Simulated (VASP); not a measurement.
Co:

```xyz
2
Lattice="2.4274 0.0000 0.0000 -1.2137 2.1022 0.0000 0.0000 0.0000 3.9230" Properties=species:S:1:pos:R:3 pbc="T T T"
Co    0.0000    1.4014    0.9808
Co    1.2137    0.7007    2.9423
```

Base run:

| Property | Result |
| --- | --- |
| Program | VASP 6.6.1 |
| Functional | LDA |
| Potentials or basis | VASP PAW LDA potentials, release 64 (Co_sv) |
| Cutoff | 690 eV |
| k mesh | 15 × 15 × 8 |
| Occupations | fermi-dirac, width 0.03 eV |
| Spin | collinear spin, ferromagnetic start |
| Starting moments | [1.558, 1.558] μB |

Its results: pressure -1.2 GPa; net moment 3.01 μB per cell; site moments Co +1.53 μB.

**Question.** The run is repeated on the same cell with these changes: occupations from fermi-dirac, width 0.03 eV to fermi-dirac, width 0.1 eV. What comes out?

**Answer.** Pressure -2.2 GPa; net moment 2.87 μB per cell; site moments Co +1.47 μB.

Run times: of two timed runs behind this (LDA single point; inputs of 2 atoms), the shorter took 1.9 min of wall time and the longer 3.9 min, on one MPI rank of Intel Xeon Platinum 8375C (Ice Lake) or Intel Xeon Platinum 8488C (Sapphire Rapids). The hosts were shared, so the times are rough.
